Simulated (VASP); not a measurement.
Wanted: the native input for a VASP 6.6.1 run.

```yaml
Task: single point
Functional: PBE
Potentials_or_basis: VASP PAW PBE potentials, release 64 (Si, C)
Cutoff: 600 eV
k_mesh: 4 × 4 × 4
Occupations: gaussian, width 0.2 eV
Spin: no spin polarisation
Dipole_correction: no
Further_INCAR_settings: ALGO = Normal; EDIFF = 1e-06; NBANDS = 26
```

The structure of SiC3 lies in POSCAR:

```
SiC3
1.0
    0.0000000000      3.7251351746      3.7251351746
    3.7251351746      0.0000000000      3.7251351746
    3.7251351746      3.7251351746      0.0000000000
Si C
2 6
Direct
    0.5000000000      0.5000000000      0.5000000000
    0.0000000000      0.0000000000      0.0000000000
    0.7500013150      0.2499986850      0.7500013150
    0.2499986850      0.2499986850      0.7500013150
    0.2499986850      0.7500013150      0.2499986850
    0.2499986850      0.7500013150      0.7500013150
    0.7500013150      0.2499986850      0.2499986850
    0.7500013150      0.7500013150      0.2499986850
```

The cell was generated, and may not be a known phase.

The input as run:

INCAR

```
ALGO = Normal
EDIFF = 1E-6
ENCUT = 600
GGA = PE
GGA_COMPAT = F
ISIF = 2
ISMEAR = 0
LASPH = T
LCHARG = F
LREAL = F
LWAVE = F
NBANDS = 26
NELM = 120
PREC = Accurate
SIGMA = 0.2
```

KPOINTS

```
k-points
0
Gamma
  4 4 4
```

Potentials or basis: VASP PAW PBE potentials, release 64 (Si, C).

The run is started by

```console
$ cat potpaw_PBE.64/Si/POTCAR potpaw_PBE.64/C/POTCAR > POTCAR
$ mpirun -np 1 vasp_std > vasp.out
```

Results of the run:

| Quantity | Value |
| --- | --- |
| Pressure | -0.9 GPa |
| Band gap on the k mesh | zero (bands 16 and 17 overlap by 2.78 eV) |

Caveat: the k points lie up to 0.37 Å⁻¹ apart, too coarse for converged energies and pressures of a metal.

Run time: 34 s on 1 thread of Intel Xeon 8481C (shared host), peak memory 0.25 GiB.
